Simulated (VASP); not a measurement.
# MoS2 in VASP: single point with LDA

Aim: the single point of MoS2 with LDA.

Program: VASP 6.6.1. These are calculated values, not measurements. Logs are shortened: lines on timing, memory, paths and dates and some standing lists are left out, and cuts for length are marked.

## Step 1: The cell of the first run

The cell holds a sheet with vacuum, 3 atoms: a = 3.120 Å, b = 3.120 Å, c = 30.040 Å, α = 90.00°, β = 90.00°, γ = 120.00°.

## Step 2: Single point, LDA

INCAR

```
PREC     = Accurate       # precision mode
ENCUT    = 400            # plane-wave cutoff, eV
EDIFF    = 1E-6           # SCF threshold, eV
ISMEAR   = 0              # smearing method
SIGMA    = 0.03           # smearing width, eV
LREAL    = F              # projectors in reciprocal space
LASPH    = T              # aspherical terms in the spheres
NELM     = 120            # most SCF steps
ALGO     = Normal         # electronic algorithm
ISIF     = 2              # what is computed and relaxed
LWAVE    = F              # write WAVECAR
LCHARG   = F              # write CHGCAR
LDIPOL   = T            
IDIPOL   = 3            
DIPOL    = 0.5 0.5 0.285
GGA      = CA             # functional
NBANDS   = 20             # bands
GGA_COMPAT= F            
NELMDL   = -8
```

KPOINTS

```
regular mesh
0
Gamma
  12 12 1
```

POSCAR

```
MoS2
1.0
    3.1200739577      0.0000000000      0.0000000000
   -1.5600369788      2.7020633090      0.0000000000
    0.0000000000      0.0000000000     30.0399999981
S Mo
2 1
Direct
    0.6666666667      0.3333333333      0.2332572943
    0.6666666667      0.3333333333      0.3366494967
    0.3333333333      0.6666666667      0.2849533955
```

Potentials or basis: VASP PAW LDA potentials, release 64 (S, Mo_sv).

On the command line:

```console
> cat potpaw_LDA.64/S/POTCAR potpaw_LDA.64/Mo_sv/POTCAR > POTCAR
> mpirun -np 1 vasp_std > vasp.out
```

OUTCAR:

```text
PREC = Accurate
   ENCUT = 400
   EDIFF = 1E-6
   ISMEAR = 0
   LREAL = F
   LASPH = T
   NELM = 120
   ISIF = 2
   GGA = CA
   NELMDL = -8

 ion  position               nearest neighbor table
   1  0.667  0.333  0.233-   3 2.38   3 2.38   3 2.38
   2  0.667  0.333  0.337-   3 2.38   3 2.38   3 2.38
   3  0.333  0.667  0.285-   1 2.38   2 2.38   1 2.38   2 2.38   1 2.38   2 2.38

  LATTYP: Found a hexagonal cell.
 ALAT       =     3.1200739577
 C/A-ratio  =     9.6279769023

  Lattice vectors:

 A1 = (   3.1200739577,   0.0000000000,   0.0000000000)
 A2 = (  -1.5600369788,   2.7020633090,   0.0000000000)
 A3 = (   0.0000000000,   0.0000000000,  30.0399999981)

Analysis of symmetry for initial positions (statically):
=====================================================================
 Subroutine PRICEL returns:
 Original cell was already a primitive cell.

 Routine SETGRP: Setting up the symmetry group for a
 hexagonal supercell.

 Subroutine GETGRP returns: Found 12 space group operations
 (whereof  6 operations were pure point group operations)
 out of a pool of 24 trial point group operations.

The static configuration has the point symmetry C_3v.
 The point group associated with its full space group is D_3h.

Analysis of symmetry for dynamics (positions and initial velocities):
=====================================================================
 Subroutine PRICEL returns:
 Original cell was already a primitive cell.

 Routine SETGRP: Setting up the symmetry group for a
 hexagonal supercell.

 Subroutine GETGRP returns: Found 12 space group operations
 (whereof  6 operations were pure point group operations)
 out of a pool of 24 trial point group operations.

The dynamic configuration has the point symmetry C_3v.
 The point group associated with its full space group is D_3h.

 Subroutine INISYM returns: Found 12 space group operations
 (whereof  6 operations are pure point group operations),
 and found     1 'primitive' translations

----------------------------------------------------------------------------------------

                                     Primitive cell

  volume of cell :     253.2563

  direct lattice vectors                    reciprocal lattice vectors
     3.120073958  0.000000000  0.000000000     0.320505223  0.185043777  0.000000000
    -1.560036979  2.702063309  0.000000000     0.000000000  0.370087554  0.000000000
     0.000000000  0.000000000 30.039999998     0.000000000  0.000000000  0.033288948

  length of vectors
     3.120073958  3.120073958 30.039999998     0.370087554  0.370087554  0.033288948

  position of ions in fractional coordinates (direct lattice)
     0.666666667  0.333333333  0.233257294
     0.666666667  0.333333333  0.336649497
     0.333333333  0.666666667  0.284953395

  ion indices of the primitive-cell ions
   primitive index   ion index
                 1           1
                 2           2
                 3           3

----------------------------------------------------------------------------------------

 KPOINTS: regular mesh

Automatic generation of k-mesh.
 Grid dimensions read from file:
 generate k-points for:   12   12    1

 Generating k-lattice:

  Cartesian coordinates                     Fractional coordinates (reciprocal lattice)
     0.026708769  0.015420315  0.000000000     0.083333333 -0.000000000  0.000000000
     0.000000000  0.030840629  0.000000000     0.000000000  0.083333333  0.000000000
     0.000000000  0.000000000  0.033288948     0.000000000  0.000000000  1.000000000

  Length of vectors
     0.030840629  0.030840629  0.033288948

  Shift w.r.t. Gamma in fractional coordinates (k-lattice)
     0.000000000  0.000000000  0.000000000

 Subroutine IBZKPT returns following result:
 ===========================================

 Found     19 irreducible k-points:

 Following reciprocal coordinates:
            Coordinates               Weight
  0.000000  0.000000  0.000000      1.000000
  0.083333  0.000000  0.000000      6.000000
  0.166667 -0.000000  0.000000      6.000000
  0.250000  0.000000  0.000000      6.000000
  0.333333 -0.000000  0.000000      6.000000
  0.416667  0.000000  0.000000      6.000000
[... 11 lines left out ...]
  0.333333  0.250000  0.000000     12.000000
  0.333333  0.333333  0.000000      2.000000
   k-points           NKPTS =     19   k-points in BZ     NKDIM =     19   number of bands    NBANDS=     20
   number of dos      NEDOS =    301   number of ions     NIONS =      3
   total plane-waves  NPLWV =  78400
   dimension x,y,z NGX =    20 NGY =   20 NGZ =  196
   dimension x,y,z NGXF=    40 NGYF=   40 NGZF=  392
   ions per type =               2   1
   NGX,Y,Z   is equivalent  to a cutoff of  10.66, 10.66, 10.85 a.u.
   NGXF,Y,Z  is equivalent  to a cutoff of  21.31, 21.31, 21.69 a.u.
 SYSTEM =  unknown system
   PREC   = accura    normal or accurate (medium, high low for compatibility)
   ISTART =      0    job   : 0-new  1-cont  2-samecut
   ICHARG =      2    charge: 1-file 2-atom 10-const
   ISPIN  =      1    spin polarized calculation?
   LNONCOLLINEAR =      F non collinear calculations
   LSORBIT =      F    spin-orbit coupling
   LASPH  =      T    aspherical Exc in radial PAW
   ENCUT  =  400.0 eV  29.40 Ry    5.42 a.u.   5.09  5.09 48.99*2*pi/ulx,y,z
   NELM   =    120;   NELMIN=  2; NELMDL= -8     # of ELM steps
   EDIFF  = 0.1E-05   stopping-criterion for ELM
   LREAL  =      F    real-space projection
   EDIFFG = 0.1E-04   stopping-criterion for IOM
   NSW    =      0    number of steps for IOM
   IBRION =     -1    ionic relax: 0-MD 1-quasi-New 2-CG
   NFREE  =      0    steps in history (QN), initial steepest desc. (CG)
   ISIF   =      2    stress and relaxation
   ISYM   =      2    0-nonsym 1-usesym 2-fastsym
   POTIM  = 0.5000    time-step for ionic-motion
   TEBEG  =    0.0;   TEEND  =   0.0 temperature during run
   PSTRESS=    0.0 pullay stress
   NELECT =      26.0000    total number of electrons
   NUPDOWN=      -1.0000    fix difference up-down
   EMIN   =  10.00;   EMAX   =-10.00  energy-range for DOS
   EFERMI =   0.00;   METHOD = LEGACY
   ISMEAR =     0;   SIGMA  =   0.03  broadening in eV -4-tet -1-fermi 0-gaus
   EFERMI_NEDOS =   21; number of points for ismear=-14 and -15
   IALGO  =     38    algorithm
   IMIX   =      4    mixing-type and parameters
     AMIX     =   0.40;   BMIX     =  1.00
     AMIX_MAG =   1.60;   BMIX_MAG =  1.00
  volume/ion in A,a.u.               =      84.42       569.69
  Fermi-wavevector in a.u.,A,eV,Ry     =   0.766559  1.448587  7.994965  0.587613
  Thomas-Fermi vector in A             =   1.866925
   LORBIT       =      0    0 simple, 1 ext, 2 COOP (PROOUT), +10 PAW based schemes
   GGA     = CA    functional components
   LHFCALC =     F    Hartree Fock is set to
   AEXX    =    0.0000 exact exchange contribution
   IVDW    =     0    specifies the selected vdW correction
   LEPSILON=     F    determine dielectric tensor
   LRPA    =     F    only Hartree local field effects (RPA)
 non-spin polarized calculation
 Gauss-broadening in eV      SIGMA  =   0.03
  energy-cutoff  :      400.00
  volume of cell :      253.26
 maximum number of plane-waves:      4641
   NGX = 11   NGY = 11   NGZ = 97

 dipolmoment           0.000000      0.000000     -0.000007 electrons x Angstroem

 number of electron      26.0000001 magnetization

 dipolmoment           0.000000      0.000000      0.000005 electrons x Angstroem

 Free energy of the ion-electron system (eV)
  ---------------------------------------------------
  ext. energy  EPLUGINS =         0.00000000
  ---------------------------------------------------
  free energy    TOTEN  =       -24.36509318 eV

  energy without entropy =      -24.36509318  energy(sigma->0) =      -24.36509318

 E-fermi :  -3.3118     XC(G=0):  -2.6640

 val. band max:       -3.4460355866   @ k =   0.3333   0.3333   0.0000
 cond. band min:      -1.5770171210   @ k =   0.3333   0.3333   0.0000
 fundamental gap:      1.8690184656
 Fermi energy:        -3.3118351005

 k-point     1 :       0.0000    0.0000    0.0000
  band No.  band energies     occupation
      1     -63.8479      2.00000
      2     -38.2473      2.00000
      3     -37.9501      2.00000
      4     -37.9501      2.00000
      5     -17.6856      2.00000
      6     -16.2896      2.00000
[... 12 lines left out ...]
     19       2.3193      0.00000
     20       2.7489      0.00000

 k-point     2 :       0.0833    0.0000    0.0000
  band No.  band energies     occupation
      1     -63.8446      2.00000
      2     -38.2409      2.00000
      3     -37.9824      2.00000
      4     -37.9574      2.00000
      5     -17.5724      2.00000
      6     -16.2444      2.00000
[... 12 lines left out ...]
     19       2.4598      0.00000
     20       2.9018      0.00000

 k-point     3 :       0.1667   -0.0000    0.0000
  band No.  band energies     occupation
      1     -63.8353      2.00000
      2     -38.2233      2.00000
      3     -38.0703      2.00000
      4     -37.9773      2.00000
      5     -17.2500      2.00000
      6     -16.1159      2.00000
[... 12 lines left out ...]
     19       2.8680      0.00000
     20       3.3315      0.00000

 k-point     4 :       0.2500    0.0000    0.0000
  band No.  band energies     occupation
      1     -63.8226      2.00000
      2     -38.1991      2.00000
      3     -38.1887      2.00000
      4     -38.0043      2.00000
      5     -16.7710      2.00000
      6     -15.9266      2.00000
[... 314 lines left out ...]
 k-point    18 :       0.3333    0.2500    0.0000
  band No.  band energies     occupation
      1     -63.7924      2.00000
      2     -38.3388      2.00000
      3     -38.1949      2.00000
      4     -38.1418      2.00000
      5     -15.3671      2.00000
      6     -15.3431      2.00000
[... 12 lines left out ...]
     19       4.8791      0.00000
     20       5.8814      0.00000

 k-point    19 :       0.3333    0.3333    0.0000
  band No.  band energies     occupation
      1     -63.7907      2.00000
      2     -38.3037      2.00000
      3     -38.2499      2.00000
      4     -38.1386      2.00000
      5     -15.2959      2.00000
      6     -15.2764      2.00000
[... 12 lines left out ...]
     19       4.1682      0.00000
     20       6.1495      0.00000

------------------------ aborting loop because EDIFF is reached ----------------------------------------

 vacuum level on the upper side and lower side of the slab       (xc-potential included)        -0.007        -0.008

  FORCE on cell =-STRESS in cart. coord.  units (eV):
  Direction    XX          YY          ZZ          XY          YZ          ZX
  --------------------------------------------------------------------------------------
  -------------------------------------------------------------------------------------
  Total       -0.0276645     -0.0276645     -0.0536566     -0.0000000      0.0000000      0.0000000
  in kB       -0.1750139     -0.1750139     -0.3394483     -0.0000000      0.0000000      0.0000000
  external PRESSURE =      -0.2298254 kB  Pullay stress =       0.0000000 kB

 VOLUME and BASIS-vectors are now :
 -----------------------------------------------------------------------------
  energy-cutoff  :      400.00
  volume of cell :      253.26
      direct lattice vectors                 reciprocal lattice vectors
     3.120073958  0.000000000  0.000000000     0.320505223  0.185043777  0.000000000
    -1.560036979  2.702063309  0.000000000     0.000000000  0.370087554  0.000000000
     0.000000000  0.000000000 30.039999998     0.000000000  0.000000000  0.033288948

 POSITION                                       TOTAL-FORCE (eV/Angst)
 -----------------------------------------------------------------------------------
      1.56004      0.90069      7.00705        -0.000000      0.000000     -0.013564
      1.56004      0.90069     10.11295         0.000000      0.000000      0.013564
     -0.00000      1.80138      8.56000         0.000000     -0.000000      0.000000
 -----------------------------------------------------------------------------------
    total drift:                                0.000001     -0.000000      0.000067

  FREE ENERGIE OF THE ION-ELECTRON SYSTEM (eV)
  ---------------------------------------------------
  free  energy   TOTEN  =       -24.3650931783 eV

  energy  without entropy=      -24.3650931783  energy(sigma->0) =      -24.36509318

 vacuum level on the upper side and lower side of the slab         2.699         2.699
```

Run time: 35 s. Hardware: 1 thread of Intel Xeon 8481C, shared host; peak memory 0.24 GiB.

Results:

| Quantity | Value |
| --- | --- |
| Free energy | -24.3651 eV |
| Largest force | 0.014 eV/Å |
| Band gap on the k mesh | 1.87 eV |

Forces on the atoms (eV/Å):
```
S    0.000  0.000 -0.014
S    0.000  0.000  0.014
Mo   0.000  0.000  0.000
```
